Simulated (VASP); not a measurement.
# ScAl (Pm-3m) in VASP: relaxation of cell and atoms with PBEsol

Aim: the relaxation of cell and atoms of ScAl with PBEsol.

Program: VASP 6.6.1. These are calculated values, not measurements. Logs are shortened: lines on timing, memory, paths and dates and some standing lists are left out, and cuts for length are marked.

## 1. The cell of the first run

It takes space group Pm-3m (No. 221, cubic). Conventional cell: a = 3.370 Å, b = 3.370 Å, c = 3.370 Å, α = 90.00°, β = 90.00°, γ = 90.00°. Sc (site symmetry m-3m) has 8 Al at 2.92 Å and 6 Sc at 3.37 Å within 3.8 Å. Al (site symmetry m-3m) has 8 Sc at 2.92 Å and 6 Al at 3.37 Å within 3.8 Å.

## 2. Relaxation of cell and atoms, PBEsol

File INCAR:

```
PREC = Accurate
ENCUT = 500
EDIFF = 1E-7
ISMEAR = 1
SIGMA = 0.05
LREAL = False
LASPH = True
NELM = 120
ALGO = Normal
ISIF = 3
LWAVE = False
LCHARG = False
GGA = PS
IBRION = 2
NSW = 50
EDIFFG = -0.03
GGA_COMPAT = False
NELMIN = 4
```

File KPOINTS:

```
regular mesh
0
Gamma
  7 7 7
```

File POSCAR:

```
ScAl
1.0
    3.3703489700      0.0000000000      0.0000000000
    0.0000000000      3.3703489700      0.0000000000
    0.0000000000      0.0000000000      3.3703489700
Sc Al
1 1
Direct
    0.5000000015      0.5000000015      0.5000000015
    0.0000000000      0.0000000000      0.0000000000
```

Potentials or basis: VASP PAW PBE potentials, release 64 (Sc_sv, Al).

Started as:

```bash
$ cat potpaw_PBE.64/Sc_sv/POTCAR potpaw_PBE.64/Al/POTCAR > POTCAR
$ mpirun -np 1 vasp_std > vasp.out
```

OUTCAR:

```text
PREC = Accurate
   ENCUT = 500
   EDIFF = 1E-7
   ISMEAR = 1
   LREAL = False
   LASPH = True
   NELM = 120
   ISIF = 3
   GGA = PS
   IBRION = 2
   NSW = 50
   EDIFFG = -0.03
   NELMIN = 4

 ion  position               nearest neighbor table
   1  0.500  0.500  0.500-   2 2.92   2 2.92   2 2.92   2 2.92   2 2.92   2 2.92   2 2.92   2 2.92

   2  0.000  0.000  0.000-   1 2.92   1 2.92   1 2.92   1 2.92   1 2.92   1 2.92   1 2.92   1 2.92

  LATTYP: Found a simple cubic cell.
 ALAT       =     3.3703489700

  Lattice vectors:

 A1 = (   3.3703489700,   0.0000000000,   0.0000000000)
 A2 = (   0.0000000000,   3.3703489700,   0.0000000000)
 A3 = (   0.0000000000,   0.0000000000,   3.3703489700)

Analysis of symmetry for initial positions (statically):
=====================================================================
 Subroutine PRICEL returns:
 Original cell was already a primitive cell.

 Routine SETGRP: Setting up the symmetry group for a
 simple cubic supercell.

 Subroutine GETGRP returns: Found 48 space group operations
 (whereof 48 operations were pure point group operations)
 out of a pool of 48 trial point group operations.

The static configuration has the point symmetry O_h .

Analysis of symmetry for dynamics (positions and initial velocities):
=====================================================================
 Subroutine PRICEL returns:
 Original cell was already a primitive cell.

 Routine SETGRP: Setting up the symmetry group for a
 simple cubic supercell.

 Subroutine GETGRP returns: Found 48 space group operations
 (whereof 48 operations were pure point group operations)
 out of a pool of 48 trial point group operations.

The dynamic configuration has the point symmetry O_h .

 Subroutine INISYM returns: Found 48 space group operations
 (whereof 48 operations are pure point group operations),
 and found     1 'primitive' translations

----------------------------------------------------------------------------------------

                                     Primitive cell

  volume of cell :      38.2846

  direct lattice vectors                    reciprocal lattice vectors
     3.370348970  0.000000000  0.000000000     0.296705181  0.000000000  0.000000000
     0.000000000  3.370348970  0.000000000     0.000000000  0.296705181  0.000000000
     0.000000000  0.000000000  3.370348970     0.000000000  0.000000000  0.296705181

  length of vectors
     3.370348970  3.370348970  3.370348970     0.296705181  0.296705181  0.296705181

[... 70 lines left out ...]
   LNONCOLLINEAR =      F non collinear calculations
   LSORBIT =      F    spin-orbit coupling
   LASPH  =      T    aspherical Exc in radial PAW
   ENCUT  =  500.0 eV  36.75 Ry    6.06 a.u.   6.14  6.14  6.14*2*pi/ulx,y,z
   NELM   =    120;   NELMIN=  4; NELMDL= -5     # of ELM steps
   EDIFF  = 0.1E-06   stopping-criterion for ELM
   LREAL  =      F    real-space projection
   EDIFFG = -.3E-01   stopping-criterion for IOM
   NSW    =     50    number of steps for IOM
   IBRION =      2    ionic relax: 0-MD 1-quasi-New 2-CG
   NFREE  =      1    steps in history (QN), initial steepest desc. (CG)
   ISIF   =      3    stress and relaxation
   ISYM   =      2    0-nonsym 1-usesym 2-fastsym
   POTIM  = 0.5000    time-step for ionic-motion
   TEBEG  =    0.0;   TEEND  =   0.0 temperature during run
   PSTRESS=    0.0 pullay stress
   NELECT =      14.0000    total number of electrons
   NUPDOWN=      -1.0000    fix difference up-down
   EMIN   =  10.00;   EMAX   =-10.00  energy-range for DOS
   EFERMI =   0.00;   METHOD = LEGACY
   ISMEAR =     1;   SIGMA  =   0.05  broadening in eV -4-tet -1-fermi 0-gaus
   EFERMI_NEDOS =   21; number of points for ismear=-14 and -15
   IALGO  =     38    algorithm
   IMIX   =      4    mixing-type and parameters
     AMIX     =   0.40;   BMIX     =  1.00
     AMIX_MAG =   1.60;   BMIX_MAG =  1.00
  volume/ion in A,a.u.               =      19.14       129.18
  Fermi-wavevector in a.u.,A,eV,Ry     =   1.170692  2.212287 18.647052  1.370520
  Thomas-Fermi vector in A             =   2.307147
   LORBIT       =      0    0 simple, 1 ext, 2 COOP (PROOUT), +10 PAW based schemes
   GGA     = PS    functional components
   LHFCALC =     F    Hartree Fock is set to
   AEXX    =    0.0000 exact exchange contribution
   IVDW    =     0    specifies the selected vdW correction
   LEPSILON=     F    determine dielectric tensor
   LRPA    =     F    only Hartree local field effects (RPA)
 conjugate gradient relaxation of ions
 non-spin polarized calculation
 Methfessel and Paxton  Order N= 1 SIGMA  =   0.05
  energy-cutoff  :      500.00
  volume of cell :       38.28
 maximum number of plane-waves:       985
 NGX is ok and might be reduce to    28

--------------------------------------- Ionic step        1  -------------------------------------------

 number of electron      14.0000002 magnetization

 Free energy of the ion-electron system (eV)
  ---------------------------------------------------
  ext. energy  EPLUGINS =         0.00000000
  ---------------------------------------------------
  free energy    TOTEN  =       -11.60925206 eV

  energy without entropy =      -11.60889018  energy(sigma->0) =      -11.60913143

------------------------ aborting loop because EDIFF is reached ----------------------------------------

  FORCE on cell =-STRESS in cart. coord.  units (eV):
  Direction    XX          YY          ZZ          XY          YZ          ZX
  --------------------------------------------------------------------------------------
  -------------------------------------------------------------------------------------
  Total       -0.4062895     -0.4062895     -0.4062895      0.0000000     -0.0000000      0.0000000
  in kB      -17.0028434    -17.0028434    -17.0028434      0.0000000     -0.0000000      0.0000000
  external PRESSURE =     -17.0028434 kB  Pullay stress =       0.0000000 kB
[... 59 lines left out ...]
--------------------------------------- Ionic step        3  -------------------------------------------

 number of electron      14.0000002 magnetization

 Free energy of the ion-electron system (eV)
  ---------------------------------------------------
  ext. energy  EPLUGINS =         0.00000000
  ---------------------------------------------------
  free energy    TOTEN  =       -11.61359410 eV

  energy without entropy =      -11.61331445  energy(sigma->0) =      -11.61350088

 E-fermi :   6.0979     XC(G=0): -10.4945

 val. band max:        6.0802716120   @ k =   0.4286   0.4286   0.1429
 cond. band min:       6.1717994320   @ k =   0.4286   0.1429   0.0000
 fundamental gap:      0.0915278201
 Fermi energy:         6.0978782238

 k-point     1 :       0.0000    0.0000    0.0000
  band No.  band energies     occupation
      1     -43.0220      2.00000
      2     -21.6975      2.00000
      3     -21.6975      2.00000
      4     -21.6975      2.00000
      5      -2.4074      2.00000
      6       5.4308      2.00000
      7       5.4308      2.00000
      8       8.9150      0.00000
      9       8.9150      0.00000
     10       8.9150      0.00000
     11       9.9603      0.00000
[... 293 lines left out ...]
  FREE ENERGIE OF THE ION-ELECTRON SYSTEM (eV)
  ---------------------------------------------------
  free  energy   TOTEN  =       -11.6135940978 eV

  energy  without entropy=      -11.6133144470  energy(sigma->0) =      -11.61350088

 reached required accuracy - stopping structural energy minimisation
```

Run time: 24 s. Hardware: 1 thread of Intel Xeon (Emerald Rapids), shared host; peak memory 0.16 GiB.

Results:

```yaml
Free_energy: -11.6136 eV
Relaxed_volume: 18.74 Å³/atom
Relaxed_cell: a = 3.347 Å, b = 3.347 Å, c = 3.347 Å, α = 90.00°, β = 90.00°, γ = 90.00°
Space_group_after_relaxing_to_0.1_Å: Pm-3m (No. 221)
Energy_gained_by_relaxing: 2.2 meV/atom
Ionic_steps: 3
Pressure_after_relaxing: 0.0 GPa
Band_gap_on_the_k_mesh: zero (bands 7 and 8 overlap by 0.47 eV)
```

Step by step:
| step | energy change (eV) | largest force (eV/Å) | pressure (GPa) | volume (Å³) |
| --- | --- | --- | --- | --- |
| 1 | 0.0000 | 0.0000 | -1.70 | 38.28 |
| 2 | -0.0037 | 0.0000 | 0.71 | 37.17 |
| 3 | -0.0043 | 0.0000 | 0.00 | 37.48 |

Final structure:
```yaml
crystal:
  lattice:
    - [3.34657, 0.00000, 0.00000]
    - [0.00000, 3.34657, 0.00000]
    - [0.00000, 0.00000, 3.34657]
  atoms:
    - { symbol: Sc, position: [0.50000, 0.50000, 0.50000] }
    - { symbol: Al, position: [0.00000, 0.00000, 0.00000] }
```

Caveat: the PAW data sets were made with another functional, which shifts forces and pressure a little.

The gap in the log of VASP goes by the Fermi energy; the results here count the filled bands.